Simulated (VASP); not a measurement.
# GaN (Fm-3m) in VASP: further runs

GaN is run at these levels: PBE, LDA; tasks: single point.

All numbers are computed with VASP 6.6.1; they aren't measurements. Logs are shortened: lines on timing, memory, paths and dates and some standing lists are left out, and cuts for length are marked.

### Step 1. The cell of the first run

Symmetry: Fm-3m, No. 225, cubic system. The conventional cell has a = 4.217 Å, b = 4.217 Å, c = 4.217 Å, α = 90.00°, β = 90.00°, γ = 90.00°. Within 2.8 Å of Ga (site symmetry m-3m) lie 6 N at 2.11 Å. Within 2.8 Å of N (site symmetry m-3m) lie 6 Ga at 2.11 Å.

### Step 2. Single point, PBE

INCAR

```
ALGO = Normal ; EDIFF = 1E-6
ENCUT = 600 ; GGA = PE
GGA_COMPAT = F ; ISIF = 2
ISMEAR = 0 ; LASPH = T
LCHARG = F ; LREAL = F
LWAVE = F ; NBANDS = 16
NELM = 120 ; PREC = Accurate
SIGMA = 0.01
```

KPOINTS

```
k-points
0
Gamma
  4 4 4
```

POSCAR

```
GaN
1.0
    0.0000000000      2.1085153689      2.1085153689
    2.1085153689      0.0000000000      2.1085153689
    2.1085153689      2.1085153689      0.0000000000
Ga N
1 1
Direct
    0.5000000000      0.5000000000      0.5000000000
    0.0000000000      0.0000000000      0.0000000000
```

Potentials or basis: VASP PAW PBE potentials, release 64 (Ga_d, N).

On the command line:

```bash
$ cat potpaw_PBE.64/Ga_d/POTCAR potpaw_PBE.64/N/POTCAR > POTCAR
$ mpirun -np 1 vasp_std > vasp.out
```

OUTCAR:

```text
EDIFF = 1E-6
   ENCUT = 600
   GGA = PE
   ISIF = 2
   ISMEAR = 0
   LASPH = T
   LREAL = F
   NELM = 120
   PREC = Accurate

 ion  position               nearest neighbor table
   1  0.500  0.500  0.500-   2 2.11   2 2.11   2 2.11   2 2.11   2 2.11   2 2.11
   2  0.000  0.000  0.000-   1 2.11   1 2.11   1 2.11   1 2.11   1 2.11   1 2.11

  LATTYP: Found a face centered cubic cell.
 ALAT       =     4.2170307378

  Lattice vectors:

 A1 = (   0.0000000000,   2.1085153689,   2.1085153689)
 A2 = (   2.1085153689,   0.0000000000,   2.1085153689)
 A3 = (   2.1085153689,   2.1085153689,   0.0000000000)

Analysis of symmetry for initial positions (statically):
=====================================================================
 Subroutine PRICEL returns:
 Original cell was already a primitive cell.

 Routine SETGRP: Setting up the symmetry group for a
 face centered cubic supercell.

 Subroutine GETGRP returns: Found 48 space group operations
 (whereof 48 operations were pure point group operations)
 out of a pool of 48 trial point group operations.

The static configuration has the point symmetry O_h .

Analysis of symmetry for dynamics (positions and initial velocities):
=====================================================================
 Subroutine PRICEL returns:
 Original cell was already a primitive cell.

 Routine SETGRP: Setting up the symmetry group for a
 face centered cubic supercell.

 Subroutine GETGRP returns: Found 48 space group operations
 (whereof 48 operations were pure point group operations)
 out of a pool of 48 trial point group operations.

The dynamic configuration has the point symmetry O_h .

 Subroutine INISYM returns: Found 48 space group operations
 (whereof 48 operations are pure point group operations),
 and found     1 'primitive' translations

----------------------------------------------------------------------------------------

                                     Primitive cell

  volume of cell :      18.7482

  direct lattice vectors                    reciprocal lattice vectors
     0.000000000  2.108515369  2.108515369    -0.237133676  0.237133676  0.237133676
     2.108515369  0.000000000  2.108515369     0.237133676 -0.237133676  0.237133676
[... 62 lines left out ...]
   ISPIN  =      1    spin polarized calculation?
   LNONCOLLINEAR =      F non collinear calculations
   LSORBIT =      F    spin-orbit coupling
   LASPH  =      T    aspherical Exc in radial PAW
   ENCUT  =  600.0 eV  44.10 Ry    6.64 a.u.   5.96  5.96  5.96*2*pi/ulx,y,z
   NELM   =    120;   NELMIN=  2; NELMDL= -5     # of ELM steps
   EDIFF  = 0.1E-05   stopping-criterion for ELM
   LREAL  =      F    real-space projection
   EDIFFG = 0.1E-04   stopping-criterion for IOM
   NSW    =      0    number of steps for IOM
   IBRION =     -1    ionic relax: 0-MD 1-quasi-New 2-CG
   NFREE  =      0    steps in history (QN), initial steepest desc. (CG)
   ISIF   =      2    stress and relaxation
   ISYM   =      2    0-nonsym 1-usesym 2-fastsym
   POTIM  = 0.5000    time-step for ionic-motion
   TEBEG  =    0.0;   TEEND  =   0.0 temperature during run
   PSTRESS=    0.0 pullay stress
   NELECT =      18.0000    total number of electrons
   NUPDOWN=      -1.0000    fix difference up-down
   EMIN   =  10.00;   EMAX   =-10.00  energy-range for DOS
   EFERMI =   0.00;   METHOD = LEGACY
   ISMEAR =     0;   SIGMA  =   0.01  broadening in eV -4-tet -1-fermi 0-gaus
   EFERMI_NEDOS =   21; number of points for ismear=-14 and -15
   IALGO  =     38    algorithm
   IMIX   =      4    mixing-type and parameters
     AMIX     =   0.40;   BMIX     =  1.00
     AMIX_MAG =   1.60;   BMIX_MAG =  1.00
  volume/ion in A,a.u.               =       9.37        63.26
  Fermi-wavevector in a.u.,A,eV,Ry     =   1.615024  3.051952 35.488097  2.608302
  Thomas-Fermi vector in A             =   2.709838
   LORBIT       =      0    0 simple, 1 ext, 2 COOP (PROOUT), +10 PAW based schemes
   GGA     = PE    functional components
   LHFCALC =     F    Hartree Fock is set to
   AEXX    =    0.0000 exact exchange contribution
   IVDW    =     0    specifies the selected vdW correction
   LEPSILON=     F    determine dielectric tensor
   LRPA    =     F    only Hartree local field effects (RPA)
 non-spin polarized calculation
 Gauss-broadening in eV      SIGMA  =   0.01
  energy-cutoff  :      600.00
  volume of cell :       18.75
 maximum number of plane-waves:       636
   NGX = 11   NGY = 11   NGZ = 11

 number of electron      18.0000008 magnetization

 Free energy of the ion-electron system (eV)
  ---------------------------------------------------
  ext. energy  EPLUGINS =         0.00000000
  ---------------------------------------------------
  free energy    TOTEN  =       -11.04799836 eV

  energy without entropy =      -11.04799836  energy(sigma->0) =      -11.04799836

 E-fermi :   7.9933     XC(G=0): -13.1092

 val. band max:        7.8988140192   @ k =   0.5000   0.0000   0.0000
 cond. band min:       8.6163232807   @ k =   0.5000   0.5000   0.0000
 fundamental gap:      0.7175092614
 Fermi energy:         7.9933492114

 k-point     1 :       0.0000    0.0000    0.0000
  band No.  band energies     occupation
      1      -9.3360      2.00000
      2      -6.0477      2.00000
      3      -6.0477      2.00000
      4      -6.0477      2.00000
      5      -5.9500      2.00000
      6      -5.9500      2.00000
[... 129 lines left out ...]
      3      -6.0423      2.00000
      4      -6.0263      2.00000
      5      -5.7614      2.00000
      6      -3.1893      2.00000
[... 8 lines left out ...]
     15      26.6780      0.00000
     16      35.8502      0.00000

------------------------ aborting loop because EDIFF is reached ----------------------------------------

  FORCE on cell =-STRESS in cart. coord.  units (eV):
  Direction    XX          YY          ZZ          XY          YZ          ZX
  --------------------------------------------------------------------------------------
  -------------------------------------------------------------------------------------
  Total        0.9627777      0.9627777      0.9627777     -0.0000000      0.0000000     -0.0000000
  in kB       82.2765917     82.2765917     82.2765917     -0.0000000      0.0000000     -0.0000000
  external PRESSURE =      82.2765917 kB  Pullay stress =       0.0000000 kB

 VOLUME and BASIS-vectors are now :
 -----------------------------------------------------------------------------
  energy-cutoff  :      600.00
  volume of cell :       18.75
      direct lattice vectors                 reciprocal lattice vectors
     0.000000000  2.108515369  2.108515369    -0.237133676  0.237133676  0.237133676
     2.108515369  0.000000000  2.108515369     0.237133676 -0.237133676  0.237133676
     2.108515369  2.108515369  0.000000000     0.237133676  0.237133676 -0.237133676

 POSITION                                       TOTAL-FORCE (eV/Angst)
 -----------------------------------------------------------------------------------
      2.10852      2.10852      2.10852         0.000000      0.000000      0.000000
      0.00000      0.00000      0.00000         0.000000      0.000000      0.000000
 -----------------------------------------------------------------------------------
    total drift:                                0.000000     -0.000000      0.000000

  FREE ENERGIE OF THE ION-ELECTRON SYSTEM (eV)
  ---------------------------------------------------
  free  energy   TOTEN  =       -11.0479983596 eV

  energy  without entropy=      -11.0479983596  energy(sigma->0) =      -11.04799836
```

OSZICAR:

```text
N       E                     dE             d eps       ncg     rms          rms(c)
DAV:   1     0.774141240735E+02    0.77414E+02   -0.98531E+03   280   0.237E+03
DAV:   2    -0.806419577608E+01   -0.85478E+02   -0.81864E+02   304   0.330E+02
DAV:   3    -0.129108180567E+02   -0.48466E+01   -0.48293E+01   280   0.686E+01
DAV:   4    -0.129727273774E+02   -0.61909E-01   -0.61895E-01   344   0.778E+00
DAV:   5    -0.129731526626E+02   -0.42529E-03   -0.42528E-03   296   0.647E-01    0.747E+00
DAV:   6    -0.110682406613E+02    0.19049E+01   -0.42307E+00   352   0.407E+01    0.240E+00
DAV:   7    -0.110626239247E+02    0.56167E-02   -0.28135E-01   272   0.526E+00    0.156E+00
DAV:   8    -0.110496484217E+02    0.12976E-01   -0.29290E-02   312   0.238E+00    0.429E-01
DAV:   9    -0.110480210657E+02    0.16274E-02   -0.67183E-03   304   0.211E+00    0.106E-01
DAV:  10    -0.110479891437E+02    0.31922E-04   -0.44621E-04   336   0.273E-01    0.183E-02
DAV:  11    -0.110479964387E+02   -0.72949E-05   -0.40945E-05   304   0.789E-02    0.142E-02
DAV:  12    -0.110479983692E+02   -0.19306E-05   -0.10680E-06   208   0.220E-02    0.868E-04
DAV:  13    -0.110479983596E+02    0.96052E-08   -0.32639E-07   240   0.666E-03
   1 F= -.11047998E+02 E0= -.11047998E+02  d E =-.108558E-41
```

stdout:

```text
POSCAR found type information on POSCAR GaN
 POSCAR found :  2 types and       2 ions
 scaLAPACK will be used
 LDA part: xc-table for (Slater+PW92), standard interpolation
 POSCAR, INCAR and KPOINTS ok, starting setup
 FFT: planning ... GRIDC
 FFT: planning ... GRID_SOFT
 FFT: planning ... GRID
 WAVECAR not read
 entering main loop
```

It took 2.5 s on 1 thread of Intel Xeon 6975P-C (Granite Rapids), shared host; peak memory 0.12 GiB.

What came out:

```yaml
Free_energy: -11.0480 eV
Pressure: 8.2 GPa
Band_gap_on_the_k_mesh: 0.72 eV, indirect (least direct gap 2.80 eV)
```

Caveat: the k points lie up to 0.65 Å⁻¹ apart. A hybrid or GW would open this gap; PBE tends to underestimate it.

### Step 3. Single point, LDA

INCAR

```
SYSTEM = GaN
PREC = Accurate ; ENCUT = 600
EDIFF = 1E-6 ; ISMEAR = 0
SIGMA = 0.01 ; LREAL = .FALSE.
LASPH = .TRUE. ; NELM = 120
ALGO = Normal ; ISIF = 2
LWAVE = .FALSE. ; LCHARG = .TRUE.
LELF = .TRUE. ; LVHAR = .TRUE.
NBANDS = 16 ; GGA_COMPAT = .FALSE.
```

KPOINTS

```
Automatic mesh
0
G
  4 4 4
  0 0 0
```

POSCAR is that of step 2.

Potentials or basis: VASP PAW LDA potentials, release 64 (Ga_d, N).

On the command line:

```bash
$ cat potpaw_LDA.64/Ga_d/POTCAR potpaw_LDA.64/N/POTCAR > POTCAR
$ mpirun -np 1 vasp_std > vasp.out
```

OUTCAR:

```text
SYSTEM = GaN
   PREC = Accurate
   ENCUT = 600
   EDIFF = 1E-6
   ISMEAR = 0
   LREAL = .FALSE.
   LASPH = .TRUE.
   NELM = 120
   ISIF = 2

 ion  position               nearest neighbor table
   1  0.500  0.500  0.500-   2 2.11   2 2.11   2 2.11   2 2.11   2 2.11   2 2.11
   2  0.000  0.000  0.000-   1 2.11   1 2.11   1 2.11   1 2.11   1 2.11   1 2.11

  LATTYP: Found a face centered cubic cell.
 ALAT       =     4.2170307378

  Lattice vectors:

 A1 = (   0.0000000000,   2.1085153689,   2.1085153689)
 A2 = (   2.1085153689,   0.0000000000,   2.1085153689)
 A3 = (   2.1085153689,   2.1085153689,   0.0000000000)

Analysis of symmetry for initial positions (statically):
=====================================================================
 Subroutine PRICEL returns:
 Original cell was already a primitive cell.

 Routine SETGRP: Setting up the symmetry group for a
 face centered cubic supercell.

 Subroutine GETGRP returns: Found 48 space group operations
 (whereof 48 operations were pure point group operations)
 out of a pool of 48 trial point group operations.

The static configuration has the point symmetry O_h .

Analysis of symmetry for dynamics (positions and initial velocities):
=====================================================================
 Subroutine PRICEL returns:
 Original cell was already a primitive cell.

 Routine SETGRP: Setting up the symmetry group for a
 face centered cubic supercell.

 Subroutine GETGRP returns: Found 48 space group operations
 (whereof 48 operations were pure point group operations)
 out of a pool of 48 trial point group operations.

The dynamic configuration has the point symmetry O_h .

 Subroutine INISYM returns: Found 48 space group operations
 (whereof 48 operations are pure point group operations),
 and found     1 'primitive' translations

----------------------------------------------------------------------------------------

                                     Primitive cell

  volume of cell :      18.7482
[... 91 lines left out ...]
     AMIX     =   0.40;   BMIX     =  1.00
     AMIX_MAG =   1.60;   BMIX_MAG =  1.00
  volume/ion in A,a.u.               =       9.37        63.26
  Fermi-wavevector in a.u.,A,eV,Ry     =   1.615024  3.051952 35.488097  2.608302
  Thomas-Fermi vector in A             =   2.709838
   LORBIT       =      0    0 simple, 1 ext, 2 COOP (PROOUT), +10 PAW based schemes
   GGA     = CA    functional components
   LHFCALC =     F    Hartree Fock is set to
   AEXX    =    0.0000 exact exchange contribution
   IVDW    =     0    specifies the selected vdW correction
   LEPSILON=     F    determine dielectric tensor
   LRPA    =     F    only Hartree local field effects (RPA)
 non-spin polarized calculation
 Gauss-broadening in eV      SIGMA  =   0.01
  energy-cutoff  :      600.00
  volume of cell :       18.75
 maximum number of plane-waves:       636
   NGX = 11   NGY = 11   NGZ = 11

 number of electron      18.0000008 magnetization

 Free energy of the ion-electron system (eV)
  ---------------------------------------------------
  ext. energy  EPLUGINS =         0.00000000
  ---------------------------------------------------
  free energy    TOTEN  =       -12.93484258 eV

  energy without entropy =      -12.93484258  energy(sigma->0) =      -12.93484258

 E-fermi :   7.7701     XC(G=0): -13.5121

 val. band max:        7.6831279531   @ k =   0.5000   0.0000   0.0000
 cond. band min:       8.2175336692   @ k =   0.5000   0.5000   0.0000
 fundamental gap:      0.5344057161
 Fermi energy:         7.7701376957

 k-point     1 :       0.0000    0.0000    0.0000
  band No.  band energies     occupation
      1      -9.4546      2.00000
      2      -6.3779      2.00000
      3      -6.3779      2.00000
      4      -6.3779      2.00000
      5      -6.2767      2.00000
      6      -6.2767      2.00000
[... 129 lines left out ...]
      3      -6.3721      2.00000
      4      -6.3517      2.00000
      5      -6.0883      2.00000
      6      -3.2591      2.00000
[... 8 lines left out ...]
     15      26.2742      0.00000
     16      35.5805      0.00000

------------------------ aborting loop because EDIFF is reached ----------------------------------------

  FORCE on cell =-STRESS in cart. coord.  units (eV):
  Direction    XX          YY          ZZ          XY          YZ          ZX
  --------------------------------------------------------------------------------------
  -------------------------------------------------------------------------------------
  Total       -0.6654148     -0.6654148     -0.6654148     -0.0000000     -0.0000000      0.0000000
  in kB      -56.8646979    -56.8646979    -56.8646979     -0.0000000     -0.0000000      0.0000000
  external PRESSURE =     -56.8646979 kB  Pullay stress =       0.0000000 kB

 VOLUME and BASIS-vectors are now :
 -----------------------------------------------------------------------------
  energy-cutoff  :      600.00
  volume of cell :       18.75
      direct lattice vectors                 reciprocal lattice vectors
     0.000000000  2.108515369  2.108515369    -0.237133676  0.237133676  0.237133676
     2.108515369  0.000000000  2.108515369     0.237133676 -0.237133676  0.237133676
     2.108515369  2.108515369  0.000000000     0.237133676  0.237133676 -0.237133676

 POSITION                                       TOTAL-FORCE (eV/Angst)
 -----------------------------------------------------------------------------------
      2.10852      2.10852      2.10852         0.000000      0.000000      0.000000
      0.00000      0.00000      0.00000        -0.000000     -0.000000     -0.000000
 -----------------------------------------------------------------------------------
    total drift:                                0.000000     -0.000000      0.000000

  FREE ENERGIE OF THE ION-ELECTRON SYSTEM (eV)
  ---------------------------------------------------
  free  energy   TOTEN  =       -12.9348425811 eV

  energy  without entropy=      -12.9348425811  energy(sigma->0) =      -12.93484258
```

OSZICAR:

```text
N       E                     dE             d eps       ncg     rms          rms(c)
DAV:   1     0.750434009544E+02    0.75043E+02   -0.98703E+03   280   0.236E+03
DAV:   2    -0.103378438055E+02   -0.85381E+02   -0.81950E+02   304   0.326E+02
DAV:   3    -0.148074661824E+02   -0.44696E+01   -0.44552E+01   272   0.618E+01
DAV:   4    -0.148536097595E+02   -0.46144E-01   -0.46138E-01   344   0.630E+00
DAV:   5    -0.148539541787E+02   -0.34442E-03   -0.34440E-03   280   0.549E-01    0.727E+00
DAV:   6    -0.129956549853E+02    0.18583E+01   -0.43426E+00   352   0.409E+01    0.239E+00
DAV:   7    -0.129621813101E+02    0.33474E-01   -0.18308E-01   272   0.441E+00    0.148E+00
DAV:   8    -0.129360150138E+02    0.26166E-01   -0.35477E-02   280   0.199E+00    0.403E-01
DAV:   9    -0.129349310121E+02    0.10840E-02   -0.46699E-03   272   0.154E+00    0.979E-02
DAV:  10    -0.129348436543E+02    0.87358E-04   -0.45256E-04   344   0.245E-01    0.856E-03
DAV:  11    -0.129348426303E+02    0.10241E-05   -0.20781E-05   280   0.442E-02    0.965E-03
DAV:  12    -0.129348425811E+02    0.49208E-07   -0.10090E-06   264   0.133E-02
   1 F= -.12934843E+02 E0= -.12934843E+02  d E =-.931038E-36
```

stdout:

```text
POSCAR found type information on POSCAR GaN
 POSCAR found :  2 types and       2 ions
 scaLAPACK will be used
 LDA part: xc-table for (Slater(with rela. corr.)+CA(PZ))
 , standard interpolation
 POSCAR, INCAR and KPOINTS ok, starting setup
 FFT: planning ... GRIDC
 FFT: planning ... GRID_SOFT
 FFT: planning ... GRID
 WAVECAR not read
 entering main loop
```

It took 2.3 s on 1 thread of Intel Xeon 6975P-C (Granite Rapids), shared host; peak memory 0.12 GiB.

Results:

```yaml
Free_energy: -12.9348 eV
Pressure: -5.7 GPa
Band_gap_on_the_k_mesh: 0.53 eV, indirect (least direct gap 2.88 eV)
```

Caveat: the k points lie up to 0.65 Å⁻¹ apart. A k mesh can miss the band edges.
